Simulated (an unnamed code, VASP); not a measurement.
## Os in VASP and in the unnamed code

```
CELL_PARAMETERS angstrom
2.71752 0.00000 0.00000
-1.35876 2.35345 0.00000
0.00000 0.00000 4.28446
ATOMIC_POSITIONS crystal
Os 0.33333 0.66667 0.25000
Os 0.66667 0.33333 0.75000
```

Alike in both runs: task single point; functional LDA; k mesh 13 × 13 × 8; occupations fermi-dirac, width 0.1 eV; no spin polarisation.

```csv
,VASP,unnamed code
version,VASP 6.6.1,unnamed code
potentials or method,"VASP PAW LDA potentials, release 64 (Os_sv_GW), cutoff 500 eV","plane waves (420 eV) with PAW, scalar-relativistic"
valence electrons in the cell,32,32
```

VASP gave:

| Quantity | Value |
| --- | --- |
| pressure (GPa) | -0.6 |
| traceless stress, the component that is largest in VASP (GPa) | -0.34 |

Q: What did the unnamed code give for the same quantities?

A: Pressure (GPa): 0.1; traceless stress, the component that is largest in VASP (GPa): -0.50.

LDA's correlation is that of Perdew and Zunger in VASP and of Perdew and Wang (1992) in the unnamed code.

Spin-orbit coupling is off throughout.

Run times:

|  | VASP | unnamed code |
| --- | --- | --- |
| wall time | not given | 1.1 s |
| run on | 1 core | 2 threads |
| processor | Intel Xeon Platinum 8488C (Sapphire Rapids) | Arm Neoverse V2 |
| launch command | `mpirun -np 1 vasp_std > vasp.out` | `dft run input.yaml --threads 2 --pin off --max-ram 5120MiB --backend cpu --events-out ev --progress --plain --runs-dir out` |

Each time is that of a single run on a shared host, so it is rough. A run may also have computed things that aren't shown. The unnamed code was a development build. These times show the scale of the cost.
